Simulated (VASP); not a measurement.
Wanted: the native input for a VASP 6.6.1 run.

```yaml
Task: single point
Functional: LDA
Potentials_or_basis: VASP PAW LDA potentials, release 64 (Te, Pb_d)
Cutoff: 500 eV
k_mesh: 6 × 6 × 6
Occupations: gaussian, width 0.01 eV
Spin: no spin polarisation
Dipole_correction: no
Further_INCAR_settings: ALGO = Normal; EDIFF = 1e-06; NBANDS = 17
```

The structure of TePb lies in POSCAR:

```
TePb
1.0
    3.1270939218      3.1270939218      0.0000000000
   -3.1270939218      3.1270939218      0.0000000000
    0.0000000000      3.1270939218      3.2292031111
Te Pb
1 1
Direct
    0.5000000000      0.5000000000      0.0000000000
    0.0000000000      0.0000000000      0.0000000000
```

This cell differs from its parent crystal: in-plane strain -0.02.

One way to write it, as run:

INCAR

```
SYSTEM = TePb
PREC = Accurate ; ENCUT = 500
EDIFF = 1E-6 ; ISMEAR = 0
SIGMA = 0.01 ; LREAL = .FALSE.
LASPH = .TRUE. ; NELM = 120
ALGO = Normal ; ISIF = 2
LWAVE = .FALSE. ; LCHARG = .FALSE.
GGA = CA ; NBANDS = 17
GGA_COMPAT = .FALSE.
```

KPOINTS

```
regular mesh
0
G
  6 6 6
  0 0 0
```

Potentials or basis: VASP PAW LDA potentials, release 64 (Te, Pb_d).

Run with:

```console
$ cat potpaw_LDA.64/Te/POTCAR potpaw_LDA.64/Pb_d/POTCAR > POTCAR
$ mpirun -np 1 vasp_std > vasp.out
```

It gave:

```json
{
  "Pressure": "1.7 GPa",
  "Band gap on the k mesh": "0.42 eV"
}
```

Caveat: the cell differs from its parent crystal (in-plane strain -0.02); spin-orbit coupling is left out, which moves the levels of the heavy elements.

Run time: 43 s on 1 thread of AMD EPYC 7R43 64-Core Processor (Zen 3), with other jobs on the host, peak memory 0.14 GiB.
